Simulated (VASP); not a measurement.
Input of a VASP 6.6.1 run:

Contents of INCAR:

```
SYSTEM = MoS2
PREC = Accurate
ENCUT = 500
EDIFF = 1E-6
ISMEAR = 1
SIGMA = 0.05
LREAL = .FALSE.
LASPH = .TRUE.
NELM = 120
ALGO = Normal
ISIF = 2
LWAVE = .FALSE.
LCHARG = .TRUE.
GGA = PE
LELF = .TRUE.
LVHAR = .TRUE.
NBANDS = 35
GGA_COMPAT = .FALSE.
```

The input KPOINTS:

```
Automatic mesh
0
G
  8 8 2
  0 0 0
```

Contents of POSCAR:

```
MoS2
1.0
    3.1690000000      0.0000000000      0.0000000000
   -1.5845000000      2.7444350000      0.0000000000
    0.0000000000      0.0000000000     12.3240000000
Mo S
2 4
Direct
    0.3333333333      0.6666666667      0.2500000000
    0.6666666667      0.3333333333      0.7500000000
    0.3333333333      0.6666666667      0.6230000000
    0.6666666667      0.3333333333      0.1230000000
    0.3333333333      0.6666666667      0.8770000000
    0.6666666667      0.3333333333      0.3770000000
```

Potentials or basis: VASP PAW PBE potentials, release 64 (Mo_sv, S).

Run with:

```sh
$ cat potpaw_PBE.64/Mo_sv/POTCAR potpaw_PBE.64/S/POTCAR > POTCAR
$ mpirun -np 1 vasp_std > vasp.out
```

(1) What does it give for the band gap on the k mesh?

(2) Estimate the largest force.

Results:

(1) 0.99 eV (least direct gap 1.94 eV).

(2) 0.078 eV/Å.

Timing: the PBE single point behind this (6 atoms in its input) took 51 s (wall time) on one MPI rank of Intel Xeon 8481C. The host was shared with other jobs.
